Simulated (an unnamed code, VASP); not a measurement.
## One calculation of SiNi2, two programs

The input INCAR:

```
  ALGO = Fast
  EDIFF = 1E-7
  ENCUT = 520
  GGA = PS
  ISIF = 2
  ISMEAR = 0
  LASPH = T
  LCHARG = T
  LELF = T
  LREAL = F
  LVHAR = T
  LWAVE = F
  NBANDS = 60
  NELM = 100
  PREC = Accurate
  SIGMA = 0.15
```

The input KPOINTS:

```
k-points
0
Gamma
  14 14 5
```

POSCAR

```
SiNi2
1.0
   -3.8684636248      0.0000000000      0.0000000000
   -1.9342318124     -3.3501877727      0.0000000000
    0.0000000000      0.0000000000      9.8339705588
Si Ni
4 8
Direct
    0.3333333333      0.3333333333      0.3750000000
    0.3333333333      0.3333333333      0.8750000000
    0.6666666667      0.6666666667      0.1250000000
    0.6666666667      0.6666666667      0.6250000000
    0.0000000000      0.0000000000      0.5000000000
    0.0000000000      0.0000000000      0.0000000000
    0.0000000000      1.0000000000      0.2500000000
    0.0000000000      1.0000000000      0.7500000000
    0.3333333333      0.3333333333      0.1250000000
    0.3333333333      0.3333333333      0.6250000000
    0.6666666667      0.6666666667      0.3750000000
    0.6666666667      0.6666666667      0.8750000000
```

Input for the unnamed code:

```yaml
crystal:
  lattice:
    - [-3.8684636248, 0.0, 0.0]
    - [-1.9342318124, -3.3501877727, 0.0]
    - [0.0, 0.0, 9.8339705588]
  atoms:
    - { symbol: Si, position: [0.3333333333, 0.3333333333, 0.375] }
    - { symbol: Si, position: [0.3333333333, 0.3333333333, 0.875] }
    - { symbol: Si, position: [0.6666666667, 0.6666666667, 0.125] }
    - { symbol: Si, position: [0.6666666667, 0.6666666667, 0.625] }
    - { symbol: Ni, position: [0.0, 0.0, 0.5] }
    - { symbol: Ni, position: [0.0, 0.0, 0.0] }
    - { symbol: Ni, position: [0.0, 1.0, 0.25] }
    - { symbol: Ni, position: [0.0, 1.0, 0.75] }
    - { symbol: Ni, position: [0.3333333333, 0.3333333333, 0.125] }
    - { symbol: Ni, position: [0.3333333333, 0.3333333333, 0.625] }
    - { symbol: Ni, position: [0.6666666667, 0.6666666667, 0.375] }
    - { symbol: Ni, position: [0.6666666667, 0.6666666667, 0.875] }
basis:
  ecutwfc: 420
kpoints:
  mp_grid: { grid: [14, 14, 5] }
hamiltonian:
  xc: pbesol
scf:
  occupations: { method: gaussian, width: 0.15 }
output:
  forces: true
  stress: true
  eigenvalues: true
```

Alike in both runs: task single point; functional PBEsol; k mesh 14 × 14 × 5; occupations gaussian, width 0.15 eV; no spin polarisation.

```csv
,VASP,unnamed code
version,VASP 6.6.1,unnamed code
potentials or method,"VASP PAW PBE potentials, release 64 (Si, Ni)","scalar-relativistic, plane waves, PAW"
plane-wave cutoff (eV),520,420
valence electrons in the cell,96,160
```

```tsv
	VASP	unnamed code	unnamed code less VASP
gap on the k mesh at the Fermi level (eV)	none	none	-
pressure (GPa)	0.2	0.0	-0.21
traceless stress, the component that is largest in VASP (GPa)	-0.17	-0.01	+0.164
```

VASP's potentials were made for PBE, not for PBEsol. A gap of «none» marks a metal or a gap that the smearing closes. VASP's potentials hold 96 valence electrons a cell and the unnamed code's 160, so a difference there can come from the potentials and not from the codes.

Run times:

|  | unnamed code | VASP |
| --- | --- | --- |
| wall time | 24 s | not given |
| run on | 2 threads | 1 core |
| processor | Intel Xeon Platinum 8259CL (Skylake/Cascade Lake) | virtual AMD Turin |
| launch command | `dft run input.yaml --threads 2 --pin off --max-ram 5120MiB --backend cpu --events-out ev --progress --plain --runs-dir out` | `mpirun -np 1 vasp_std > vasp.out` |

Each run was timed once on a shared host, so it is rough. A run may also have computed things that aren't shown. The unnamed code was a development build.
